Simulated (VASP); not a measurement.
Input of a VASP 6.6.1 run:

Contents of POSCAR:

```
Co
1.0
   -1.3830859083      1.3830859083      1.3830859083
    1.3830859083     -1.3830859083      1.3830859083
    1.3830859083      1.3830859083     -1.3830859083
Co
1
Direct
    0.0000000000      0.0000000000      0.0000000000
```

INCAR.step1

```
SYSTEM = Co
ALGO = Normal
EDIFF = 1E-4
ENCUT = 520
GGA = PE
ISMEAR = -1
LASPH = .True.
LCHARG = .False.
LREAL = .False.
LWAVE = .True.
NBANDS = 10
NELM = 60
PREC = Accurate
SIGMA = 0.1
```

INCAR.step2

```
SYSTEM = Co
ALGO = Normal
EDIFF = 1E-7
ENCUT = 520
ISIF = 2
ISMEAR = -1
ISTART = 1
LASPH = .True.
LCHARG = .False.
LMIXTAU = .True.
LREAL = .False.
LWAVE = .False.
METAGGA = R2SCAN
NBANDS = 10
NELM = 60
PREC = Accurate
SIGMA = 0.1
```

Contents of KPOINTS:

```
k-points
0
Gamma
  18 18 18
  0 0 0
```

Potentials or basis: VASP PAW PBE potentials, release 64 (Co).

Launch:

```bash
$ cat potpaw_PBE.64/Co/POTCAR > POTCAR
$ cp INCAR.step1 INCAR
$ mpirun -np 1 vasp_std > vasp.out
$ cp INCAR.step2 INCAR
$ mpirun -np 1 vasp_std > vasp.out
```

Q: What does it give for the pressure?

A: -9.2 GPa.

Q: Predict the band gap on the k mesh.

A: Zero (an odd number of electrons rules out a gap without spin polarisation).

Caveat: the cell stands under tension; the PAW data sets were made with another functional, which shifts forces and pressure a little; the run has no spin polarisation. Spin polarisation is off, so any magnetic state and its effect on volume and gap are missing.

Timing: the r2SCAN single point behind this took 45 s of wall time on one MPI rank of AMD EPYC 9R45 (Zen 5). The host was shared with other jobs, which can slow a run.
